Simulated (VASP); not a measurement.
**TaCuTe2: relaxation of cell and atoms with PBE**

The system is TaCuTe2.

```
Ta Cu Te
1.0
     3.73631    0.00000    0.00000
    -1.86815    3.23574    0.00000
     0.00000    0.00000   14.38134
Ta Cu Te
2 2 4
Direct
  0.66667 0.33333 0.12587
  0.33333 0.66667 0.62587
  0.66667 0.33333 0.37587
  0.33333 0.66667 0.87587
  0.00000 0.00000 0.00000
  0.33333 0.66667 0.25174
  0.00000 0.00000 0.50000
  0.66667 0.33333 0.75174
```

* Program: VASP 6.6.1
* Task: relaxation of cell and atoms
* Functional: PBE
* Potentials or basis: VASP PAW PBE potentials, release 64 (Ta_pv, Cu, Te)
* Cutoff: 600 eV
* k mesh: 6 × 6 × 2
* Occupations: gaussian, width 0.1 eV
* Spin: no spin polarisation
* Dipole correction: no
* Further INCAR settings: ALGO = Normal; EDIFF = 1e-07; IBRION = 2; EDIFFG = -0.04; NSW = 90; ISIF = 3

```yaml
Relaxed_volume: 21.62 Å³/atom
Relaxed_cell: a = 3.659 Å, b = 3.659 Å, c = 14.916 Å, α = 90.00°, β = 90.00°, γ = 120.00°
Space_group_after_relaxing_to_0.1_Å: P6_3mc (No. 186)
Energy_gained_by_relaxing: 19.1 meV/atom
Ionic_steps: 11
Pressure_after_relaxing: 0.1 GPa
Largest_force_after_relaxing: 0.031 eV/Å
Band_gap_on_the_k_mesh: 0.05 eV (least direct gap 0.15 eV)
```

Forces in eV/Å, atoms in the order of the input:
```
Ta   0.000  0.000  0.007
Ta   0.000  0.000  0.007
Cu   0.000  0.000 -0.031
Cu   0.000  0.000 -0.031
Te   0.000  0.000 -0.007
Te   0.000  0.000  0.030
Te   0.000  0.000 -0.007
Te   0.000  0.000  0.030
```

The path:
| step | energy change (eV) | largest force (eV/Å) | pressure (GPa) | volume (Å³) |
| --- | --- | --- | --- | --- |
| 1 | 0.0000 | 0.6389 | 1.19 | 173.87 |
| 2 | -0.0874 | 0.2224 | -1.97 | 177.92 |
| 3 | -0.0885 | 0.2339 | -1.68 | 177.50 |
| 4 | -0.1336 | 0.2002 | -0.12 | 173.33 |
| 5 | -0.1341 | 0.2306 | 0.10 | 172.83 |
| 6 | -0.1452 | 0.1394 | 0.14 | 172.48 |
| 7 | -0.1471 | 0.0934 | 0.16 | 172.26 |
| 8 | -0.1502 | 0.0705 | -0.05 | 172.79 |
| 9 | -0.1518 | 0.0436 | -0.30 | 173.45 |
| 10 | -0.1524 | 0.0659 | 0.28 | 172.67 |
| 11 | -0.1528 | 0.0306 | 0.06 | 172.96 |

Final structure:
```
CELL_PARAMETERS angstrom
3.65920 0.00000 0.00000
-1.82960 3.16896 0.00000
0.00000 0.00000 14.91598
ATOMIC_POSITIONS crystal
Ta 0.66667 0.33333 0.12886
Ta 0.33333 0.66667 0.62886
Cu 0.66667 0.33333 0.37098
Cu 0.33333 0.66667 0.87098
Te 0.00000 0.00000 0.99965
Te 0.33333 0.66667 0.25401
Te 0.00000 0.00000 0.49965
Te 0.66667 0.33333 0.75401
```

Levels at points of the mesh, in eV from the valence-band top:
```tsv
k point	band 30	band 31	band 32	band 33	band 34	band 35	band 36	band 37	band 38	band 39
(0.00, 0.00, 0.00)	-0.39	-0.03	-0.03	0.00	0.00	0.15	0.15	0.59	0.59	2.52
(0.50, 0.00, 0.00)	-2.05	-1.93	-1.45	-1.13	-0.71	0.15	0.76	1.66	1.80	1.81
(0.00, 0.00, 0.50)	-0.69	-0.01	-0.01	-0.01	-0.01	0.36	0.36	0.36	0.36	3.05
(0.50, 0.00, 0.50)	-2.12	-1.29	-1.29	-1.18	-1.18	0.36	0.36	1.81	1.81	2.10
```

It took 27 min on 1 thread of Intel Xeon 8259CL, with other jobs on the host, peak memory 0.41 GiB.

Caveat: spin-orbit coupling is left out, which moves the levels of the heavy elements. A k mesh can miss the band edges.
